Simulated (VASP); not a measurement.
Input of a VASP 6.6.1 run:

File POSCAR:

```
MnO
1.0
    0.0000000000      2.2239077028      2.2239077028
    2.2239077028      0.0000000000      2.2239077028
    2.2239077028      2.2239077028      0.0000000000
Mn O
1 1
Direct
    0.0000000000      0.0000000000      0.0000000000
    0.5000000000      0.5000000000      0.5000000000
```

INCAR.step1

```
SYSTEM = MnO
  PREC = Accurate
  ENCUT = 520
  EDIFF = 1E-5
  ISMEAR = -1
  SIGMA = 0.05
  LREAL = .False.
  LASPH = .True.
  NELM = 150
  ALGO = Normal
  ISIF = 2
  LWAVE = .True.
  LCHARG = .False.
  ISPIN = 2
  MAGMOM = 4 0
  LORBIT = 11
  LMAXMIX = 4
  GGA = PE
  NBANDS = 20
  KPAR = 4
```

The input INCAR.step2:

```
SYSTEM = MnO
  PREC = Accurate
  ENCUT = 520
  EDIFF = 1E-7
  ISMEAR = -1
  SIGMA = 0.05
  LREAL = .False.
  LASPH = .True.
  NELM = 150
  ALGO = Normal
  ISIF = 2
  LWAVE = .False.
  LCHARG = .False.
  ISPIN = 2
  MAGMOM = 4 0
  LORBIT = 11
  LMAXMIX = 4
  METAGGA = R2SCAN
  LHFCALC = .True.
  AEXX = 0.15
  LMIXTAU = .True.
  PRECFOCK = Normal
  ISTART = 1
  NBANDS = 20
  KPAR = 4
```

The input KPOINTS:

```
Automatic mesh
0
Gamma
  6 6 6
  0 0 0
```

Potentials or basis: VASP PAW PBE potentials, release 64 (Mn_pv, O).

Command:

```bash
$ cat potpaw_PBE.64/Mn_pv/POTCAR potpaw_PBE.64/O/POTCAR > POTCAR
$ cp INCAR.step1 INCAR
$ mpirun -np 4 vasp_std > vasp.out
$ cp INCAR.step2 INCAR
$ mpirun -np 4 vasp_std > vasp.out
```

Predict the band gap on the k mesh.

1.45 eV (least direct gap 4.32 eV).

What does it give for the pressure?

-0.4 GPa.

What does it give for the net moment?

5.00 μB per cell.

Caveat: the PAW data sets were made with another functional, which shifts forces and pressure a little; a cell with one magnetic atom can't hold antiferromagnetic order, which such compounds often take. A k mesh can miss the band edges.

Timing: the VASP run behind this (2 atoms in its input) took 46 min of wall time on 4 MPI ranks of Intel Xeon Platinum 8375C (Ice Lake). The host was shared with other jobs.
